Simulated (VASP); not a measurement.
A run of VASP 6.6.1 is set up as follows.

INCAR

```
SYSTEM = Co
PREC     = Accurate       ! precision mode
ENCUT    = 520            ! plane-wave cutoff, eV
EDIFF    = 1E-6           ! SCF threshold, eV
ISMEAR   = -1             ! smearing method
SIGMA    = 0.1            ! smearing width, eV
LREAL    = .False.        ! projectors in reciprocal space
LASPH    = .True.         ! aspherical terms in the spheres
NELM     = 80             ! most SCF steps
ALGO     = Normal         ! electronic algorithm
ISIF     = 2              ! what is computed and relaxed
LWAVE    = .False.        ! write WAVECAR
LCHARG   = .True.         ! write CHGCAR
GGA      = PS             ! functional
LELF     = .True.         ! ELF
LVHAR    = .True.       
NBANDS   = 20             ! bands
```

KPOINTS

```
Automatic mesh
0
Gamma
  11 11 15
  0 0 0
```

File POSCAR:

```
Co
1.0
    4.0032990905      0.0000000000      0.0000000000
   -2.0016495453      3.4669587113      0.0000000000
    0.0000000000      0.0000000000      2.4520190382
Co
3
Direct
    0.0000000000      1.0000000000      0.0000000000
    0.3333333333      0.6666666667      0.5000000000
    0.6666666667      0.3333333333      0.5000000000
```

Potentials or basis: VASP PAW PBE potentials, release 64 (Co).

The run is started by

```sh
$ cat potpaw_PBE.64/Co/POTCAR > POTCAR
$ mpirun -np 1 vasp_std > vasp.out
```

(1) Predict the pressure.

(2) Predict the band gap on the k mesh.

Answers

(1) -23.6 GPa.

(2) zero (an odd number of electrons rules out a gap without spin polarisation).

Caveat: the cell stands under tension; the PAW data sets were made with another functional, which shifts forces and pressure a little; the run has no spin polarisation.

Run time: the PBEsol single point behind this (3 atoms in its input) took 47 s (wall time) on one MPI rank of Intel Xeon 6975P-C (Granite Rapids). The host was shared with other jobs.
